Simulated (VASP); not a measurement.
A run of VASP 6.6.1 is set up as follows.

Contents of INCAR:

```
PREC = Accurate
ENCUT = 520
EDIFF = 1E-6
ISMEAR = 0
SIGMA = 0.05
LREAL = F
LASPH = T
NELM = 150
ALGO = Normal
ISIF = 2
LWAVE = F
LCHARG = F
ISPIN = 2
MAGMOM = 0 0 0 0 0 0 2
LORBIT = 11
LDIPOL = T
IDIPOL = 3
DIPOL = 0.5 0.5 0.330
GGA = PE
NBANDS = 28
```

File KPOINTS:

```
regular mesh
0
Gamma
  7 5 1
```

File POSCAR:

```
Si6S
1.0
    3.8675355695      0.0000000000      0.0000000000
    0.0000000000      5.4695212554      0.0000000000
    0.0000000000      0.0000000000     19.2238421361
Si S
6 1
Direct
    0.5000000000      0.0000000000      0.2080749505
    0.0000000000      0.2500000000      0.2080749505
    0.0000000000      0.5024402202      0.3062860998
    0.5000000000      0.7475597798      0.3062860998
    0.5000000000      0.0098635024      0.4017845174
    0.0000000000      0.2401364976      0.4017845174
    0.8333333333      0.8431968357      0.4774894773
```

Potentials or basis: VASP PAW PBE potentials, release 64 (Si, S).

The run is started by

```sh
$ cat potpaw_PBE.64/Si/POTCAR potpaw_PBE.64/S/POTCAR > POTCAR
$ mpirun -np 1 vasp_std > vasp.out
```

Problem. What does it give for the net moment?

Solution. 0.63 μB per cell.

Problem. Estimate the site moments.

Solution. Si +0.17, -0.03, +0.02, +0.00, +0.01 (each value once); S +0.04 μB.

Problem. Estimate the largest force.

Solution. 0.826 eV/Å.

Forces in eV/Å, atoms in the order of the input:
```
Si  -0.044  0.645 -0.067
Si   0.060 -0.636  0.138
Si   0.102  0.400 -0.391
Si  -0.100 -0.061 -0.527
Si   0.444 -0.392  0.575
Si  -0.068 -0.051  0.292
S   -0.393  0.095 -0.021
```

Caveat: a moment this small can come from the mesh or the smearing.

Timing: the PBE single point behind this (7 atoms in its input) took 15 min (wall time) on one MPI rank of Intel Xeon 8259CL. The host was shared with other jobs, which can slow a run.
